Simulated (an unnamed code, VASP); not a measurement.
**One calculation of ZrS, two programs**

Contents of INCAR:

```
SYSTEM = ZrS
PREC = Accurate ; ENCUT = 520
EDIFF = 1E-7 ; ISMEAR = 0
SIGMA = 0.1 ; LREAL = .False.
LASPH = .True. ; NELM = 100
ALGO = Normal ; ISIF = 2
LWAVE = .False. ; LCHARG = .False.
GGA = PS ; NBANDS = 16
```

Contents of KPOINTS:

```
regular mesh
0
Gamma
  6 6 6
  0 0 0
```

POSCAR

```
ZrS
1.0
    0.0023080796      2.5902278765      2.5784757875
    2.5712696779      0.0047062676      2.5760775994
    2.6034255351      2.6199855458     -0.0274495897
Zr S
1 1
Direct
   -0.0346920541      0.0104428030     -0.0023085666
    0.5223744442      0.4693739948      0.4883330470
```

Input for the unnamed code:

```yaml
crystal:
  lattice:
    - [0.0023080796, 2.5902278765, 2.5784757875]
    - [2.5712696779, 0.0047062676, 2.5760775994]
    - [2.6034255351, 2.6199855458, -0.0274495897]
  atoms:
    - { symbol: Zr, position: [-0.0346920541, 0.010442803, -0.0023085666] }
    - { symbol: S, position: [0.5223744442, 0.4693739948, 0.488333047] }
basis:
  ecutwfc: 420
kpoints:
  mp_grid: { grid: [6, 6, 6] }
hamiltonian:
  xc: pbesol
scf:
  occupations: { method: gaussian, width: 0.1 }
output:
  forces: true
  stress: true
  eigenvalues: true
```

Change from the starting cell: kmesh displaced: [6, 6, 6] Gamma-centred.

Alike in both runs: task single point; functional PBEsol; k mesh 6 × 6 × 6; occupations gaussian, width 0.1 eV; no spin polarisation.

```csv
,VASP,unnamed code
version,VASP 6.6.1,unnamed code
potentials or method,"VASP PAW PBE potentials, release 64 (Zr_sv, S), cutoff 520 eV","scalar-relativistic, plane waves, PAW"
valence electrons in the cell,18,18
```

The unnamed code gave:

* gap on the k mesh at the Fermi level (eV): none
* pressure (GPa): 0.7
* traceless stress, the component that is largest in VASP (GPa): 2.09
* rms of the force components (eV/Å): 0.579

Problem. Estimate VASP's values.

Solution. gap on the k mesh at the Fermi level (eV): none; pressure (GPa): 0.9; traceless stress, the component that is largest in VASP (GPa): 2.11; rms of the force components (eV/Å): 0.587.

VASP's potentials were made for PBE, not for PBEsol. Atom by atom the forces differ by 0.008 eV/Å (rms over components). A gap of «none» marks a metal or a gap that the smearing closes.

Run times:

|  | unnamed code | VASP |
| --- | --- | --- |
| wall time | 9.1 s | not given |
| run on | 1 thread | 1 core |
| processor | Arm Neoverse V1 | Intel Xeon 6975P-C |
| launch command | `dft run input.yaml --threads 1 --pin off --max-ram 2560MiB --backend cpu --events-out ev --progress --plain --runs-dir out` | `mpirun -np 1 vasp_std > vasp.out` |

Each time is that of a single run on a shared host, so it is rough. A time includes anything else that the run computed. The unnamed code was a development build. These times show the scale of the cost.
